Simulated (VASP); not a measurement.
# B (P4/mmm) in VASP: single point with PBE

Aim: the single point of B with PBE.

Program: VASP 6.6.1. These are calculated values, not measurements. Logs are shortened: lines on timing, memory, paths and dates and some standing lists are left out, and cuts for length are marked.

## 1. The cell of the first run

It takes space group P4/mmm (No. 123, tetragonal). The conventional cell has a = 1.881 Å, b = 1.881 Å, c = 1.894 Å, α = 90.00°, β = 90.00°, γ = 90.00°. B (site symmetry 4/mmm) has 6 B at 1.88 to 1.89 Å within 2.5 Å.

This isn't the form of B at room conditions, which is rhombohedral.

## 2. Single point, PBE

Contents of POSCAR:

```
B
1.0
    1.8805719987      0.0000000000      0.0000000000
    0.0000000000      1.8805719987      0.0000000000
    0.0000000000      0.0000000000      1.8938401376
B
1
Direct
    0.0000000000      0.0000000000      0.5000000000
```

Contents of INCAR.step1:

```
ALGO = Normal
EDIFF = 1E-6
ENCUT = 420
GGA = PE
GGA_COMPAT = F
ISIF = 2
ISMEAR = 0
LASPH = T
LCHARG = T
LORBIT = 11
LREAL = F
LWAVE = F
NBANDS = 8
NEDOS = 2001
NELM = 120
PREC = Accurate
SIGMA = 0.1
```

Contents of KPOINTS.step1:

```
k-points
0
Gamma
  28 28 30
```

Contents of INCAR.step2:

```
ALGO = Normal
EDIFF = 1E-6
ENCUT = 420
GGA = PE
GGA_COMPAT = F
ICHARG = 11
ISIF = 2
ISMEAR = -5
LASPH = T
LCHARG = F
LORBIT = 10
LREAL = F
LWAVE = F
NBANDS = 8
NEDOS = 2001
NELM = 120
PREC = Accurate
SIGMA = 0.1
```

Contents of KPOINTS.step2:

```
k-points
0
Gamma
  42 42 45
```

Potentials or basis: VASP PAW PBE potentials, release 64 (B).

Launch:

```
> cat potpaw_PBE.64/B/POTCAR > POTCAR
> cp INCAR.step1 INCAR
> cp KPOINTS.step1 KPOINTS
> mpirun -np 1 vasp_std > vasp.out
> cp INCAR.step2 INCAR
> cp KPOINTS.step2 KPOINTS
> mpirun -np 1 vasp_std > vasp.out
```

OUTCAR:

```text
EDIFF = 1E-6
   ENCUT = 420
   GGA = PE
   ICHARG = 11
   ISIF = 2
   ISMEAR = -5
   LASPH = T
   LORBIT = 10
   LREAL = F
   NELM = 120
   PREC = Accurate

 ion  position               nearest neighbor table
   1  0.000  0.000  0.500-

  LATTYP: Found a simple tetragonal cell.
 ALAT       =     1.8805719987
 C/A-ratio  =     1.0070553741

  Lattice vectors:

 A1 = (   1.8805719987,   0.0000000000,   0.0000000000)
 A2 = (   0.0000000000,   1.8805719987,   0.0000000000)
 A3 = (   0.0000000000,   0.0000000000,   1.8938401376)

Analysis of symmetry for initial positions (statically):
=====================================================================
 Subroutine PRICEL returns:
 Original cell was already a primitive cell.

 Routine SETGRP: Setting up the symmetry group for a
 simple tetragonal supercell.

 Subroutine GETGRP returns: Found 16 space group operations
 (whereof 16 operations were pure point group operations)
 out of a pool of 16 trial point group operations.

The static configuration has the point symmetry D_4h.

Analysis of symmetry for dynamics (positions and initial velocities):
=====================================================================
 Subroutine PRICEL returns:
 Original cell was already a primitive cell.

 Routine SETGRP: Setting up the symmetry group for a
 simple tetragonal supercell.

 Subroutine GETGRP returns: Found 16 space group operations
 (whereof 16 operations were pure point group operations)
 out of a pool of 16 trial point group operations.

The dynamic configuration has the point symmetry D_4h.

 Subroutine INISYM returns: Found 16 space group operations
 (whereof 16 operations are pure point group operations),
 and found     1 'primitive' translations

----------------------------------------------------------------------------------------

                                     Primitive cell

  volume of cell :       6.6977

  direct lattice vectors                    reciprocal lattice vectors
     1.880571999  0.000000000  0.000000000     0.531753105  0.000000000  0.000000000
     0.000000000  1.880571999  0.000000000     0.000000000  0.531753105  0.000000000
     0.000000000  0.000000000  1.893840138     0.000000000  0.000000000  0.528027673

  length of vectors
     1.880571999  1.880571999  1.893840138     0.531753105  0.531753105  0.528027673

  position of ions in fractional coordinates (direct lattice)
     0.000000000  0.000000000  0.500000000

  ion indices of the primitive-cell ions
   primitive index   ion index
                 1           1

----------------------------------------------------------------------------------------

 KPOINTS: k-points

Automatic generation of k-mesh.
 Grid dimensions read from file:
 generate k-points for:   42   42   45

 Generating k-lattice:

  Cartesian coordinates                     Fractional coordinates (reciprocal lattice)
     0.012660788  0.000000000  0.000000000     0.023809524  0.000000000  0.000000000
     0.000000000  0.012660788  0.000000000     0.000000000  0.023809524  0.000000000
     0.000000000  0.000000000  0.011733948     0.000000000  0.000000000  0.022222222

  Length of vectors
     0.012660788  0.012660788  0.011733948

  Shift w.r.t. Gamma in fractional coordinates (k-lattice)
     0.000000000  0.000000000  0.000000000

 TETIRR: Found 119091 inequivalent tetrahedra from   476280

 Subroutine IBZKPT returns following result:
 ===========================================

 Found   5819 irreducible k-points:

 Following reciprocal coordinates:
            Coordinates               Weight
  0.000000  0.000000  0.000000      1.000000
  0.023810  0.000000  0.000000      4.000000
  0.047619  0.000000  0.000000      4.000000
  0.071429  0.000000  0.000000      4.000000
  0.095238  0.000000  0.000000      4.000000
  0.119048  0.000000  0.000000      4.000000
[... 16 lines left out ...]
  0.023810  0.023810  0.000000      4.000000
  0.047619  0.023810  0.000000      8.000000
 [... further k-points ...]
   k-points           NKPTS =   5819   k-points in BZ     NKDIM =   5819   number of bands    NBANDS=      8
   number of dos      NEDOS =   2001   number of ions     NIONS =      1
   total plane-waves  NPLWV =   2744
   dimension x,y,z NGX =    14 NGY =   14 NGZ =   14
   dimension x,y,z NGXF=    28 NGYF=   28 NGZF=   28
   ions per type =               1
   NGX,Y,Z   is equivalent  to a cutoff of  12.38, 12.38, 12.29 a.u.
   NGXF,Y,Z  is equivalent  to a cutoff of  24.75, 24.75, 24.58 a.u.
 SYSTEM =  unknown system
   PREC   = accura    normal or accurate (medium, high low for compatibility)
   ISTART =      0    job   : 0-new  1-cont  2-samecut
   ICHARG =     11    charge: 1-file 2-atom 10-const
   ISPIN  =      1    spin polarized calculation?
   LNONCOLLINEAR =      F non collinear calculations
   LSORBIT =      F    spin-orbit coupling
   LASPH  =      T    aspherical Exc in radial PAW
   ENCUT  =  420.0 eV  30.87 Ry    5.56 a.u.   3.14  3.14  3.16*2*pi/ulx,y,z
   NELM   =    120;   NELMIN=  2; NELMDL=  0     # of ELM steps
   EDIFF  = 0.1E-05   stopping-criterion for ELM
   LREAL  =      F    real-space projection
   EDIFFG = 0.1E-04   stopping-criterion for IOM
   NSW    =      0    number of steps for IOM
   IBRION =     -1    ionic relax: 0-MD 1-quasi-New 2-CG
   NFREE  =      0    steps in history (QN), initial steepest desc. (CG)
   ISIF   =      2    stress and relaxation
   ISYM   =      2    0-nonsym 1-usesym 2-fastsym
   POTIM  = 0.5000    time-step for ionic-motion
   TEBEG  =    0.0;   TEEND  =   0.0 temperature during run
   PSTRESS=    0.0 pullay stress
   NELECT =       3.0000    total number of electrons
   NUPDOWN=      -1.0000    fix difference up-down
   EMIN   =  10.00;   EMAX   =-10.00  energy-range for DOS
   EFERMI =   0.00;   METHOD = LEGACY
   ISMEAR =    -5;   SIGMA  =   0.10  broadening in eV -4-tet -1-fermi 0-gaus
   EFERMI_NEDOS =   21; number of points for ismear=-14 and -15
   IALGO  =     38    algorithm
   IMIX   =      4    mixing-type and parameters
     AMIX     =   0.40;   BMIX     =  1.00
     AMIX_MAG =   1.60;   BMIX_MAG =  1.00
  volume/ion in A,a.u.               =       6.70        45.20
  Fermi-wavevector in a.u.,A,eV,Ry     =   1.252586  2.367044 21.347151  1.568971
  Thomas-Fermi vector in A             =   2.386479
   LORBIT       =     10    0 simple, 1 ext, 2 COOP (PROOUT), +10 PAW based schemes
   GGA     = PE    functional components
   LHFCALC =     F    Hartree Fock is set to
   AEXX    =    0.0000 exact exchange contribution
   IVDW    =     0    specifies the selected vdW correction
   LEPSILON=     F    determine dielectric tensor
   LRPA    =     F    only Hartree local field effects (RPA)
 non-spin polarized calculation
 Fermi weights with tetrahedron method with Bloechl corrections
  energy-cutoff  :      420.00
  volume of cell :        6.70
 maximum number of plane-waves:       141
 NGX is ok and might be reduce to    14

 number of electron       3.0000000 magnetization

 Free energy of the ion-electron system (eV)
  ---------------------------------------------------
  ext. energy  EPLUGINS =         0.00000000
  ---------------------------------------------------
  free energy    TOTEN  =        -5.60893277 eV

  energy without entropy =       -5.60893277  energy(sigma->0) =       -5.60893277

 E-fermi :   7.0330     XC(G=0): -12.3817

 val. band max:        7.1461703380   @ k =   0.5000   0.3571   0.3556
 cond. band min:       7.0180922372   @ k =   0.4048   0.2857   0.4889
 fundamental gap:     -0.1280781008
 Fermi energy:         7.0329769976

 k-point     1 :       0.0000    0.0000    0.0000
  band No.  band energies     occupation
      1      -8.7559      2.00000
      2      20.3638      0.00000
      3      20.7803      0.00000
      4      20.7803      0.00000
      5      30.9126      0.00000
      6      31.2303      0.00000
      7      40.1601      0.00000
      8      60.1960      0.00000

 k-point     2 :       0.0238    0.0000    0.0000
  band No.  band energies     occupation
      1      -8.7365      2.00000
      2      20.3803      0.00000
      3      20.5586      0.00000
      4      20.7966      0.00000
      5      30.9696      0.00000
      6      31.4383      0.00000
      7      40.1496      0.00000
      8      60.0272      0.00000

 k-point     3 :       0.0476    0.0000    0.0000
  band No.  band energies     occupation
      1      -8.6784      2.00000
      2      19.9489      0.00000
      3      20.4296      0.00000
      4      20.8454      0.00000
      5      31.0630      0.00000
      6      32.0833      0.00000
      7      40.1199      0.00000
      8      59.5547      0.00000

 k-point     4 :       0.0714    0.0000    0.0000
  band No.  band energies     occupation
      1      -8.5816      2.00000
      2      19.0673      0.00000
      3      20.5110      0.00000
      4      20.9262      0.00000
      5      31.1845      0.00000
      6      33.0503      0.00000
      7      40.0759      0.00000
      8      58.8117      0.00000

 k-point     5 :       0.0952    0.0000    0.0000
  band No.  band energies     occupation
      1      -8.4462      2.00000
      2      18.0203      0.00000
      3      20.6241      0.00000
      4      21.0384      0.00000
      5      31.3459      0.00000
      6      34.2070      0.00000
      7      40.0297      0.00000
      8      57.8561      0.00000

 k-point     6 :       0.1190    0.0000    0.0000
  band No.  band energies     occupation
      1      -8.2721      2.00000
      2      16.8809      0.00000
      3      20.7677      0.00000
      4      21.1809      0.00000
      5      31.5502      0.00000
      6      35.4471      0.00000
      7      40.0079      0.00000
      8      56.7942      0.00000

 k-point     7 :       0.1429    0.0000    0.0000
  band No.  band energies     occupation
      1      -8.0595      2.00000
      2      15.6949      0.00000
      3      20.9406      0.00000
      4      21.3525      0.00000
      5      31.7980      0.00000
      6      36.6525      0.00000
      7      40.0768      0.00000
      8      55.5670      0.00000
[... 133 lines left out ...]
 k-point    20 :       0.4524    0.0000    0.0000
  band No.  band energies     occupation
      1      -2.0073      2.00000
      2       1.8344      2.00000
      3      24.1793      0.00000
      4      24.5549      0.00000
      5      36.9893      0.00000
      6      37.9434      0.00000
      7      43.4240      0.00000
      8      43.9850      0.00000

 k-point    21 :       0.4762    0.0000    0.0000
  band No.  band energies     occupation
      1      -1.4576      2.00000
      2       1.1734      2.00000
      3      24.2718      0.00000
      4      24.6459      0.00000
      5      36.9508      0.00000
      6      38.2448      0.00000
      7      43.2003      0.00000
      8      43.7633      0.00000

 k-point    22 :       0.5000    0.0000    0.0000
  band No.  band energies     occupation
      1      -1.1985      2.00000
      2       0.8772      2.00000
      3      24.3032      0.00000
      4      24.6768      0.00000
      5      36.9374      0.00000
      6      38.3541      0.00000
      7      43.1251      0.00000
      8      43.6887      0.00000

 k-point    23 :       0.0238    0.0238    0.0000
  band No.  band energies     occupation
      1      -8.7172      2.00000
      2      20.3968      0.00000
      3      20.4846      0.00000
      4      20.6673      0.00000
      5      31.0674      0.00000
      6      31.6036      0.00000
      7      40.1386      0.00000
      8      59.8990      0.00000

 k-point    24 :       0.0476    0.0238    0.0000
  band No.  band energies     occupation
      1      -8.6591      2.00000
      2      19.9265      0.00000
      3      20.4459      0.00000
      4      20.6694      0.00000
      5      31.2114      0.00000
      6      32.1932      0.00000
      7      40.1068      0.00000
      8      59.4354      0.00000

 [... further k-points ...]

------------------------ aborting loop because EDIFF is reached ----------------------------------------

  FORCE on cell =-STRESS in cart. coord.  units (eV):
  Direction    XX          YY          ZZ          XY          YZ          ZX
  --------------------------------------------------------------------------------------
  -------------------------------------------------------------------------------------
  Total        0.0341530      0.0341530     -0.0492414      0.0000000      0.0000000      0.0000000
  in kB        8.1698916      8.1698916    -11.7792491      0.0000000      0.0000000      0.0000000
  external PRESSURE =       1.5201780 kB  Pullay stress =       0.0000000 kB

 VOLUME and BASIS-vectors are now :
 -----------------------------------------------------------------------------
  energy-cutoff  :      420.00
  volume of cell :        6.70
      direct lattice vectors                 reciprocal lattice vectors
     1.880571999  0.000000000  0.000000000     0.531753105  0.000000000  0.000000000
     0.000000000  1.880571999  0.000000000     0.000000000  0.531753105  0.000000000
     0.000000000  0.000000000  1.893840138     0.000000000  0.000000000  0.528027673

 POSITION                                       TOTAL-FORCE (eV/Angst)
 -----------------------------------------------------------------------------------
      0.00000      0.00000      0.94692         0.000000      0.000000      0.000000
 -----------------------------------------------------------------------------------
    total drift:                                0.000000      0.000000      0.000000

  FREE ENERGIE OF THE ION-ELECTRON SYSTEM (eV)
  ---------------------------------------------------
  free  energy   TOTEN  =        -5.6089327679 eV

  energy  without entropy=       -5.6089327679  energy(sigma->0) =       -5.60893277

 total charge

# of ion       s       p       d       tot
------------------------------------------
    1        0.717   1.104   0.000   1.822
```

Run time: 5.9 min. Hardware: 1 thread of Intel Xeon 8481C, shared host; peak memory 0.47 GiB.

What came out:

- Valence electrons inside the program's atomic spheres: B 1.82

Levels at points of the mesh, in eV from the Fermi level:
| k point | band 1 | band 2 | band 3 | band 4 | band 5 | band 6 | band 7 |
| --- | --- | --- | --- | --- | --- | --- | --- |
| (0.00, 0.00, 0.00) | -15.79 | 13.33 | 13.75 | 13.75 | 23.88 | 24.20 | 33.13 |
| (0.50, 0.00, 0.00) | -8.23 | -6.16 | 17.27 | 17.64 | 29.90 | 31.32 | 36.09 |
| (0.50, 0.50, 0.00) | -1.90 | -1.90 | 4.44 | 8.22 | 20.48 | 40.10 | 40.10 |

Caveat: an odd number of electrons without spin polarisation forces a metal; a magnetic or distorted state may lie lower.
